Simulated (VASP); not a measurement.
# TiO2 (I4_1/amd) in VASP: single point with PBE

Aim: the single point of TiO2 with PBE.

All numbers are computed with VASP 6.6.1; they aren't measurements. Logs are shortened: lines on timing, memory, paths and dates and some standing lists are left out, and cuts for length are marked.

## (1) The cell of the first run

The structure is tetragonal, space group I4_1/amd (No. 141). The conventional cell has a = 3.799 Å, b = 3.799 Å, c = 9.703 Å, α = 90.00°, β = 90.00°, γ = 90.00°. Within 2.6 Å of Ti (site symmetry -4m2) lie 6 O at 1.95 to 2.00 Å. Within 2.6 Å of O (site symmetry 2mm) lie 3 Ti at 1.95 to 2.00 Å and 2 O at 2.47 Å.

## (2) Single point, PBE

INCAR

```
SYSTEM = TiO2
PREC = Accurate
ENCUT = 600
EDIFF = 1E-6
ISMEAR = 0
SIGMA = 0.02
LREAL = .False.
LASPH = .True.
NELM = 120
ALGO = Normal
ISIF = 2
LWAVE = .False.
LCHARG = .False.
GGA = PE
NBANDS = 33
GGA_COMPAT = .False.
```

KPOINTS

```
Automatic mesh
0
Gamma
  10 10 10
  0 0 0
```

POSCAR

```
TiO2
1.0
   -1.8992819858      1.8992819858      4.8512681443
    1.8992819858     -1.8992819858      4.8512681443
    1.8992819858      1.8992819858     -4.8512681443
Ti O
2 4
Direct
    0.0000000000      0.0000000000      0.0000000000
    0.7500000000      0.2500000000      0.5000000000
    0.2064161400      0.2064161400      0.0000000000
    0.9564161400      0.4564161400      0.5000000000
    0.5435838600      0.0435838600      0.5000000000
    0.7935838600      0.7935838600      0.0000000000
```

Potentials or basis: VASP PAW PBE potentials, release 64 (Ti_sv, O).

Started as:

```bash
> cat potpaw_PBE.64/Ti_sv/POTCAR potpaw_PBE.64/O/POTCAR > POTCAR
> mpirun -np 1 vasp_std > vasp.out
```

OUTCAR:

```text
SYSTEM = TiO2
   PREC = Accurate
   ENCUT = 600
   EDIFF = 1E-6
   ISMEAR = 0
   LREAL = .False.
   LASPH = .True.
   NELM = 120
   ISIF = 2
   GGA = PE

 ion  position               nearest neighbor table
   1  0.000  0.000  0.000-   5 1.95   4 1.95   5 1.95   4 1.95   3 2.00   6 2.00
   2  0.750  0.250  0.500-   6 1.95   3 1.95   6 1.95   3 1.95   4 2.00   5 2.00
   3  0.206  0.206  0.000-   2 1.95   2 1.95   1 2.00
   4  0.956  0.456  0.500-   1 1.95   1 1.95   2 2.00
   5  0.544  0.044  0.500-   1 1.95   1 1.95   2 2.00
   6  0.794  0.794  0.000-   2 1.95   2 1.95   1 2.00

  LATTYP: Found a body centered tetragonal cell.
 ALAT       =     3.7985639716
 C/A-ratio  =     2.5542642854

  Lattice vectors:

 A1 = (  -1.8992819858,   1.8992819858,   4.8512681443)
 A2 = (   1.8992819858,  -1.8992819858,   4.8512681443)
 A3 = (   1.8992819858,   1.8992819858,  -4.8512681443)

Analysis of symmetry for initial positions (statically):
=====================================================================
 Subroutine PRICEL returns:
 Original cell was already a primitive cell.

 Routine SETGRP: Setting up the symmetry group for a
 body centered tetragonal supercell.

 Subroutine GETGRP returns: Found 16 space group operations
 (whereof  8 operations were pure point group operations)
 out of a pool of 16 trial point group operations.

The static configuration has the point symmetry D_2d.
 The point group associated with its full space group is D_4h.

Analysis of symmetry for dynamics (positions and initial velocities):
=====================================================================
 Subroutine PRICEL returns:
 Original cell was already a primitive cell.

 Routine SETGRP: Setting up the symmetry group for a
 body centered tetragonal supercell.

 Subroutine GETGRP returns: Found 16 space group operations
 (whereof  8 operations were pure point group operations)
 out of a pool of 16 trial point group operations.

The dynamic configuration has the point symmetry D_2d.
 The point group associated with its full space group is D_4h.

 Subroutine INISYM returns: Found 16 space group operations
 (whereof  8 operations are pure point group operations),
 and found     1 'primitive' translations

----------------------------------------------------------------------------------------

                                     Primitive cell

  volume of cell :      69.9994

[... 98 lines left out ...]
   EDIFFG = 0.1E-04   stopping-criterion for IOM
   NSW    =      0    number of steps for IOM
   IBRION =     -1    ionic relax: 0-MD 1-quasi-New 2-CG
   NFREE  =      0    steps in history (QN), initial steepest desc. (CG)
   ISIF   =      2    stress and relaxation
   ISYM   =      2    0-nonsym 1-usesym 2-fastsym
   POTIM  = 0.5000    time-step for ionic-motion
   TEBEG  =    0.0;   TEEND  =   0.0 temperature during run
   PSTRESS=    0.0 pullay stress
   NELECT =      48.0000    total number of electrons
   NUPDOWN=      -1.0000    fix difference up-down
   EMIN   =  10.00;   EMAX   =-10.00  energy-range for DOS
   EFERMI =   0.00;   METHOD = LEGACY
   ISMEAR =     0;   SIGMA  =   0.02  broadening in eV -4-tet -1-fermi 0-gaus
   EFERMI_NEDOS =   21; number of points for ismear=-14 and -15
   IALGO  =     38    algorithm
   IMIX   =      4    mixing-type and parameters
     AMIX     =   0.40;   BMIX     =  1.00
     AMIX_MAG =   1.60;   BMIX_MAG =  1.00
  volume/ion in A,a.u.               =      11.67        78.73
  Fermi-wavevector in a.u.,A,eV,Ry     =   1.443634  2.728073 28.355629  2.084080
  Thomas-Fermi vector in A             =   2.562020
   LORBIT       =      0    0 simple, 1 ext, 2 COOP (PROOUT), +10 PAW based schemes
   GGA     = PE    functional components
   LHFCALC =     F    Hartree Fock is set to
   AEXX    =    0.0000 exact exchange contribution
   IVDW    =     0    specifies the selected vdW correction
   LEPSILON=     F    determine dielectric tensor
   LRPA    =     F    only Hartree local field effects (RPA)
 non-spin polarized calculation
 Gauss-broadening in eV      SIGMA  =   0.02
  energy-cutoff  :      600.00
  volume of cell :       70.00
 maximum number of plane-waves:      2366
 NGX is ok and might be reduce to    48
   NGX = 23   NGY = 23   NGZ = 23

 number of electron      47.9999998 magnetization

 Free energy of the ion-electron system (eV)
  ---------------------------------------------------
  ext. energy  EPLUGINS =         0.00000000
  ---------------------------------------------------
  free energy    TOTEN  =       -53.87335029 eV

  energy without entropy =      -53.87335029  energy(sigma->0) =      -53.87335029

 E-fermi :   3.3651     XC(G=0): -10.5912

 val. band max:        3.1384854337   @ k =  -0.4000   0.4000   0.0000
 cond. band min:       5.2531986989   @ k =   0.0000   0.0000   0.0000
 fundamental gap:      2.1147132651
 Fermi energy:         3.3650848033

 k-point     1 :       0.0000    0.0000    0.0000
  band No.  band energies     occupation
      1     -53.3165      2.00000
      2     -53.2656      2.00000
      3     -29.7454      2.00000
      4     -29.5270      2.00000
      5     -29.5270      2.00000
      6     -29.4657      2.00000
[... 853 lines left out ...]
     32       9.4143      0.00000
     33      10.2912      0.00000

 [... further k-points ...]

------------------------ aborting loop because EDIFF is reached ----------------------------------------

  FORCE on cell =-STRESS in cart. coord.  units (eV):
  Direction    XX          YY          ZZ          XY          YZ          ZX
  --------------------------------------------------------------------------------------
  -------------------------------------------------------------------------------------
  Total        0.1880205      0.1880205      0.2143906      0.0000000      0.0000000      0.0000000
  in kB        4.3034980      4.3034980      4.9070680      0.0000000      0.0000000      0.0000000
  external PRESSURE =       4.5046880 kB  Pullay stress =       0.0000000 kB

 VOLUME and BASIS-vectors are now :
 -----------------------------------------------------------------------------
  energy-cutoff  :      600.00
  volume of cell :       70.00
      direct lattice vectors                 reciprocal lattice vectors
    -1.899281986  1.899281986  4.851268144     0.000000000  0.263257380  0.103065835
     1.899281986 -1.899281986  4.851268144     0.263257380  0.000000000  0.103065835
     1.899281986  1.899281986 -4.851268144     0.263257380  0.263257380  0.000000000

 POSITION                                       TOTAL-FORCE (eV/Angst)
 -----------------------------------------------------------------------------------
      0.00000      0.00000      0.00000        -0.000000     -0.000000      0.000000
      0.00000      1.89928      2.42563        -0.000000     -0.000000      0.000000
      0.00000      0.00000      2.00276         0.000000     -0.000000      0.019469
      0.00000      1.89928      4.42839        -0.000000      0.000000      0.019469
      0.00000      1.89928      0.42287        -0.000000      0.000000     -0.019469
      0.00000      0.00000      7.69978         0.000000     -0.000000     -0.019469
 -----------------------------------------------------------------------------------
    total drift:                                0.000000     -0.000000      0.000000

  FREE ENERGIE OF THE ION-ELECTRON SYSTEM (eV)
  ---------------------------------------------------
  free  energy   TOTEN  =       -53.8733502856 eV

  energy  without entropy=      -53.8733502856  energy(sigma->0) =      -53.87335029
```

OSZICAR:

```text
N       E                     dE             d eps       ncg     rms          rms(c)
DAV:   1     0.695770550283E+03    0.69577E+03   -0.26269E+04  6733   0.186E+03
DAV:   2     0.379142080165E+02   -0.65786E+03   -0.61014E+03  7283   0.534E+02
DAV:   3    -0.660159819762E+02   -0.10393E+03   -0.10187E+03  9216   0.198E+02
DAV:   4    -0.711364144120E+02   -0.51204E+01   -0.51089E+01 10327   0.432E+01
DAV:   5    -0.713315436193E+02   -0.19513E+00   -0.19510E+00  8636   0.655E+00    0.314E+01
DAV:   6    -0.541344810511E+02    0.17197E+02   -0.80347E+01  9518   0.882E+01    0.113E+01
DAV:   7    -0.541404604788E+02   -0.59794E-02   -0.15358E+01  9065   0.332E+01    0.918E+00
DAV:   8    -0.539677952508E+02    0.17267E+00   -0.52190E-01  8668   0.617E+00    0.658E+00
DAV:   9    -0.539545039678E+02    0.13291E-01   -0.97784E-01  9287   0.112E+01    0.271E+00
DAV:  10    -0.538876285570E+02    0.66875E-01   -0.49820E-01  9214   0.684E+00    0.102E+00
DAV:  11    -0.538742323039E+02    0.13396E-01   -0.53095E-02  8640   0.163E+00    0.498E-01
DAV:  12    -0.538738124928E+02    0.41981E-03   -0.87545E-03  8132   0.107E+00    0.177E-01
DAV:  13    -0.538733644703E+02    0.44802E-03   -0.12125E-03  9209   0.355E-01    0.363E-02
DAV:  14    -0.538733444469E+02    0.20023E-04   -0.19059E-04  8926   0.151E-01    0.176E-02
DAV:  15    -0.538733498154E+02   -0.53685E-05   -0.52599E-05  8439   0.533E-02    0.678E-03
DAV:  16    -0.538733502856E+02   -0.47026E-06   -0.22706E-06  6792   0.118E-02
   1 F= -.53873350E+02 E0= -.53873350E+02  d E =-.803379E-60
```

stdout:

```text
POSCAR found type information on POSCAR TiO
 POSCAR found :  2 types and       6 ions
 scaLAPACK will be used
 LDA part: xc-table for (Slater+PW92), standard interpolation
 POSCAR, INCAR and KPOINTS ok, starting setup
 FFT: planning ... GRIDC
 FFT: planning ... GRID_SOFT
 FFT: planning ... GRID
 WAVECAR not read
 entering main loop
```

Wall time 17 min (1 thread of Oxide Virtual Turin-like, shared host); peak memory 0.44 GiB.

What came out:

```
Free energy            : -53.8734 eV
Pressure               : 0.5 GPa
Largest force          : 0.019 eV/Å
Band gap on the k mesh : 2.11 eV (least direct gap 2.41 eV)
```

Forces on the atoms (eV/Å):
```
Ti   0.000  0.000  0.000
Ti   0.000  0.000  0.000
O    0.000  0.000  0.019
O    0.000  0.000  0.019
O    0.000  0.000 -0.019
O    0.000  0.000 -0.019
```

A k mesh can miss the band edges.
